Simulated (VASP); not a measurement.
Input of a VASP 6.6.1 run:

INCAR

```
SYSTEM = CaMg
ALGO = Normal ; EDIFF = 1E-8
ENCUT = 520 ; GGA = PS
IBRION = 8 ; ISIF = 2
ISMEAR = -1 ; LASPH = .True.
LCHARG = .False. ; LREAL = .False.
LWAVE = .False. ; NELM = 80
NSW = 1 ; PREC = Accurate
SIGMA = 0.15
```

The input KPOINTS:

```
k-points
0
Gamma
  12 12 12
  0 0 0
```

POSCAR

```
CaMg
1.0
    3.9274048566      0.0000000000      0.0000000000
    0.0000000000      3.9274048566      0.0000000000
    0.0000000000      0.0000000000      3.9274048566
Ca Mg
1 1
Direct
    0.0000000000      0.0000000000      0.0000000000
    0.5000000000      0.5000000000      0.5000000000
```

Potentials or basis: VASP PAW PBE potentials, release 64 (Ca_sv, Mg).

Command:

```bash
$ cat potpaw_PBE.64/Ca_sv/POTCAR potpaw_PBE.64/Mg/POTCAR > POTCAR
$ mpirun -np 1 vasp_std > vasp.out
```

**Question.** Predict the highest phonon frequency at Γ.

**Answer.** 205 cm⁻¹.

Phonon frequencies in cm⁻¹ (negative: imaginary):
| q point | frequencies |
| --- | --- |
| (0.000, 0.000, 0.000) | 0 0 0 205 205 205 |

The PBEsol phonon run behind this needed 4.9 min on one MPI rank of AMD EPYC 9R45 (Zen 5). The host was shared with other jobs.
